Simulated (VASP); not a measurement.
# CdI2 (P-3m1) in VASP: single point with PBE-based global hybrid with 30 % exact exchange

Aim: the single point of CdI2 with PBE-based global hybrid with 30 % exact exchange.

Everything below comes from runs of VASP 6.6.1. Logs are shortened: lines on timing, memory, paths and dates and some standing lists are left out, and cuts for length are marked.

## (1) The cell of the first run

Symmetry: P-3m1, No. 164, trigonal system. The conventional cell has a = 4.247 Å, b = 4.247 Å, c = 6.895 Å, α = 90.00°, β = 90.00°, γ = 120.00°. Cd (site symmetry -3m) has 6 I at 2.99 Å within 3.9 Å. Within 3.9 Å of I (site symmetry 3m) lie 3 Cd at 2.99 Å.

## (2) Single point, PBE-based global hybrid with 30 % exact exchange

POSCAR reads:

```
CdI2
1.0
    4.2470087538      0.0000000000      0.0000000000
   -2.1235043769      3.6780174709      0.0000000000
    0.0000000000      0.0000000000      6.8950250881
Cd I
1 2
Direct
    0.0000000000      0.0000000000      0.0000000000
    0.3333333333      0.6666666667      0.2493934742
    0.6666666667      0.3333333333      0.7506065258
```

INCAR.step1 reads:

```
PREC     = Accurate       # precision mode
ENCUT    = 400            # plane-wave cutoff, eV
EDIFF    = 1E-5           # SCF threshold, eV
ISMEAR   = 0              # smearing method
SIGMA    = 0.01           # smearing width, eV
LREAL    = F              # projectors in reciprocal space
LASPH    = T              # aspherical terms in the spheres
NELM     = 120            # most SCF steps
ALGO     = Normal         # electronic algorithm
ISIF     = 2              # what is computed and relaxed
LWAVE    = T              # write WAVECAR
NBANDS   = 20             # bands
GGA      = PE             # functional
GGA_COMPAT= F
```

INCAR.step2 reads:

```
PREC     = Accurate       # precision mode
ENCUT    = 400            # plane-wave cutoff, eV
EDIFF    = 1E-6           # SCF threshold, eV
ISMEAR   = 0              # smearing method
SIGMA    = 0.01           # smearing width, eV
LREAL    = F              # projectors in reciprocal space
LASPH    = T              # aspherical terms in the spheres
NELM     = 120            # most SCF steps
ALGO     = Normal         # electronic algorithm
ISIF     = 2              # what is computed and relaxed
LWAVE    = F              # write WAVECAR
LCHARG   = T              # write CHGCAR
GGA      = PE             # functional
LHFCALC  = T              # exact exchange
AEXX     = 0.3            # exact-exchange fraction
PRECFOCK = Normal       
LELF     = T              # ELF
LVHAR    = T            
NBANDS   = 20             # bands
ISTART   = 1            
GGA_COMPAT= F
```

KPOINTS reads:

```
regular mesh
0
Gamma
  6 6 2
```

Potentials or basis: VASP PAW PBE potentials, release 64 (Cd, I).

Run with:

```bash
$ cat potpaw_PBE.64/Cd/POTCAR potpaw_PBE.64/I/POTCAR > POTCAR
$ cp INCAR.step1 INCAR
$ mpirun -np 1 vasp_std > vasp.out
$ cp INCAR.step2 INCAR
$ mpirun -np 1 vasp_std > vasp.out
```

OUTCAR:

```text
PREC = Accurate
   ENCUT = 400
   EDIFF = 1E-6
   ISMEAR = 0
   LREAL = F
   LASPH = T
   NELM = 120
   ISIF = 2
   GGA = PE
   LHFCALC = T
   AEXX = 0.3
   PRECFOCK = Normal
   ISTART = 1

 ion  position               nearest neighbor table
   1  0.000  0.000  0.000-   2 2.99   3 2.99   3 2.99   2 2.99   3 2.99   2 2.99
   2  0.333  0.667  0.249-   1 2.99   1 2.99   1 2.99
   3  0.667  0.333  0.751-   1 2.99   1 2.99   1 2.99

  LATTYP: Found a hexagonal cell.
 ALAT       =     4.2470087538
 C/A-ratio  =     1.6235015014

  Lattice vectors:

 A1 = (   4.2470087538,   0.0000000000,   0.0000000000)
 A2 = (  -2.1235043769,   3.6780174709,   0.0000000000)
 A3 = (   0.0000000000,   0.0000000000,   6.8950250881)

Analysis of symmetry for initial positions (statically):
=====================================================================
 Subroutine PRICEL returns:
 Original cell was already a primitive cell.

 Routine SETGRP: Setting up the symmetry group for a
 hexagonal supercell.

 Subroutine GETGRP returns: Found 12 space group operations
 (whereof 12 operations were pure point group operations)
 out of a pool of 24 trial point group operations.

The static configuration has the point symmetry D_3d.

Analysis of symmetry for dynamics (positions and initial velocities):
=====================================================================
 Subroutine PRICEL returns:
 Original cell was already a primitive cell.

 Routine SETGRP: Setting up the symmetry group for a
 hexagonal supercell.

 Subroutine GETGRP returns: Found 12 space group operations
 (whereof 12 operations were pure point group operations)
 out of a pool of 24 trial point group operations.

The dynamic configuration has the point symmetry D_3d.

 Subroutine INISYM returns: Found 12 space group operations
 (whereof 12 operations are pure point group operations),
 and found     1 'primitive' translations

----------------------------------------------------------------------------------------

                                     Primitive cell

  volume of cell :     107.7042

  direct lattice vectors                    reciprocal lattice vectors
[... 80 lines left out ...]
   EDIFFG = 0.1E-04   stopping-criterion for IOM
   NSW    =      0    number of steps for IOM
   IBRION =     -1    ionic relax: 0-MD 1-quasi-New 2-CG
   NFREE  =      0    steps in history (QN), initial steepest desc. (CG)
   ISIF   =      2    stress and relaxation
   ISYM   =      3    0-nonsym 1-usesym 2-fastsym
   POTIM  = 0.5000    time-step for ionic-motion
   TEBEG  =    0.0;   TEEND  =   0.0 temperature during run
   PSTRESS=    0.0 pullay stress
   NELECT =      26.0000    total number of electrons
   NUPDOWN=      -1.0000    fix difference up-down
   EMIN   =  10.00;   EMAX   =-10.00  energy-range for DOS
   EFERMI =   0.00;   METHOD = LEGACY
   ISMEAR =     0;   SIGMA  =   0.01  broadening in eV -4-tet -1-fermi 0-gaus
   EFERMI_NEDOS =   21; number of points for ismear=-14 and -15
   IALGO  =     38    algorithm
   IMIX   =      1    mixing-type and parameters
     AMIX     =   0.40;   BMIX     =  1.00
     AMIX_MAG =   1.60;   BMIX_MAG =  1.00
  volume/ion in A,a.u.               =      35.90       242.27
  Fermi-wavevector in a.u.,A,eV,Ry     =   1.019346  1.926285 14.137359  1.039067
  Thomas-Fermi vector in A             =   2.152855
   LORBIT       =      0    0 simple, 1 ext, 2 COOP (PROOUT), +10 PAW based schemes
   GGA     = PE    functional components
   LHFCALC =     T    Hartree Fock is set to
   PRECFOCK=normal    Normal, Fast or Accurate (Low or Medium for compatibility)
   ENCUT4O =  -1.0   cutoff for four orbital integrals eV
   NKREDX  =     1    reduce k-point grid by
   NKREDY  =     1    reduce k-point grid by
   NKREDZ  =     1    reduce k-point grid by
   AEXX    =    0.3000 exact exchange contribution
   HFSCREEN=    0.0000 screening length (either q_TF or 0.3 A-1)
   HFSCREENC=   0.0000 screening length for correlation (either q_TF or 0.3 A-1)
   ENCUTFOCK=  -1.0 apply spherical cutoff to Coloumb kernel
   IVDW    =     0    specifies the selected vdW correction
   LEPSILON=     F    determine dielectric tensor
   LRPA    =     F    only Hartree local field effects (RPA)
 non-spin polarized calculation
 Gauss-broadening in eV      SIGMA  =   0.01
  energy-cutoff  :      400.00
  volume of cell :      107.70
 maximum number of plane-waves:      1971
 NGX is ok and might be reduce to    28

 number of electron      26.0000011 magnetization

 Free energy of the ion-electron system (eV)
  ---------------------------------------------------
  ext. energy  EPLUGINS =         0.00000000
  ---------------------------------------------------
  free energy    TOTEN  =        -8.25968449 eV

  energy without entropy =       -8.25968449  energy(sigma->0) =       -8.25968449

 E-fermi :   0.8286     XC(G=0):  -6.4010

 val. band max:        0.7199168893   @ k =   0.0000   0.0000   0.5000
 cond. band min:       5.1062188002   @ k =   0.5000   0.0000   0.5000
 fundamental gap:      4.3863019108
 Fermi energy:         0.8286205459

 k-point     1 :       0.0000    0.0000    0.0000
  band No.  band energies     occupation
      1     -12.6832      2.00000
      2     -11.8814      2.00000
      3      -8.4457      2.00000
      4      -8.4457      2.00000
      5      -8.2972      2.00000
      6      -8.2253      2.00000
[... 311 lines left out ...]
     19      11.9004      0.00000
     20      11.9005      0.00000

------------------------ aborting loop because EDIFF is reached ----------------------------------------

  FORCE on cell =-STRESS in cart. coord.  units (eV):
  Direction    XX          YY          ZZ          XY          YZ          ZX
  --------------------------------------------------------------------------------------
  -------------------------------------------------------------------------------------
  Total        0.2359488      0.2359488      0.1703359      0.0000000     -0.0000000     -0.0000000
  in kB        3.5099068      3.5099068      2.5338678      0.0000000     -0.0000000     -0.0000000
  external PRESSURE =       3.1845605 kB  Pullay stress =       0.0000000 kB

 VOLUME and BASIS-vectors are now :
 -----------------------------------------------------------------------------
  energy-cutoff  :      400.00
  volume of cell :      107.70
      direct lattice vectors                 reciprocal lattice vectors
     4.247008754  0.000000000  0.000000000     0.235459840  0.135942802  0.000000000
    -2.123504377  3.678017471  0.000000000     0.000000000  0.271885604  0.000000000
     0.000000000  0.000000000  6.895025088     0.000000000  0.000000000  0.145032105

 POSITION                                       TOTAL-FORCE (eV/Angst)
 -----------------------------------------------------------------------------------
      0.00000      0.00000      0.00000         0.000000      0.000000      0.000000
     -0.00000      2.45201      1.71957        -0.000000      0.000000     -0.094260
      2.12350      1.22601      5.17545         0.000000      0.000000      0.094260
 -----------------------------------------------------------------------------------
    total drift:                               -0.000000     -0.000000     -0.000000

  FREE ENERGIE OF THE ION-ELECTRON SYSTEM (eV)
  ---------------------------------------------------
  free  energy   TOTEN  =        -8.2596844919 eV

  energy  without entropy=       -8.2596844919  energy(sigma->0) =       -8.25968449
```

OUTCAR.step1:

```text
PREC = Accurate
   ENCUT = 400
   EDIFF = 1E-5
   ISMEAR = 0
   LREAL = F
[... 536 lines left out ...]
      0.00000      0.00000      0.00000         0.000000      0.000000      0.000000
     -0.00000      2.45201      1.71957        -0.000000      0.000000      0.090540
      2.12350      1.22601      5.17545         0.000000      0.000000     -0.090540
 -----------------------------------------------------------------------------------
    total drift:                               -0.000000     -0.000000      0.000000

  FREE ENERGIE OF THE ION-ELECTRON SYSTEM (eV)
  ---------------------------------------------------
  free  energy   TOTEN  =        -5.4918230957 eV

  energy  without entropy=       -5.4918230957  energy(sigma->0) =       -5.49182310
```

Wall time 50 min (1 thread of Oxide Virtual Turin-like, shared host); peak memory 0.19 GiB.

What came out:

- Free energy: -8.2597 eV
- Pressure: 0.3 GPa
- Largest force: 0.094 eV/Å
- Band gap on the k mesh: 4.39 eV (least direct gap 4.66 eV)

Forces in eV/Å, atoms in the order of the input:
```
Cd   0.000  0.000  0.000
I    0.000  0.000 -0.094
I    0.000  0.000  0.094
```

Caveat: the k points lie up to 0.46 Å⁻¹ apart; the PAW data sets were made with another functional, which shifts forces and pressure a little; spin-orbit coupling is left out, which moves the levels of the heavy elements. A k mesh can miss the band edges.
